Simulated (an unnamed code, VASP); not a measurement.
**Li3Pb in VASP and in the unnamed code**

```xyz
4
Lattice="0.0000 3.3435 3.3435 3.3435 0.0000 3.3435 3.3435 3.3435 0.0000" Properties=species:S:1:pos:R:3 pbc="T T T"
Li    3.3435    3.3435    3.3435
Li    1.6718    1.6718    1.6718
Li    5.0152    5.0152    5.0152
Pb    0.0000    0.0000    0.0000
```

Alike in both runs: task relaxation of cell and atoms; functional BLYP; dispersion D3(BJ); k mesh 7 × 7 × 7; occupations fermi-dirac, width 0.1 eV; no spin polarisation.

```csv
,VASP,unnamed code
version,VASP 6.6.1,unnamed code
potentials or method,"VASP PAW PBE potentials, release 64 (Li_sv, Pb_d), cutoff 600 eV","plane waves, PAW"
valence electrons in the cell,23,23
```

|  | VASP | unnamed code | unnamed code less VASP |
| --- | --- | --- | --- |
| relaxed volume (Å³/atom) | 15.59 | 15.62 | +0.025 |
| relaxed length of the cell vector where the two differ most in proportion (Å) | 4.451 | 4.454 | +0.0024 |

VASP's potentials were made for PBE, not for BLYP. The unnamed code's warnings: stress scf threshold loose.

Neither program's run includes spin-orbit coupling. Noted on VASP's run: the cutoff is under 1.25 times that of the potentials, so the pressure is a little rough; the volume moved by over 15 %.
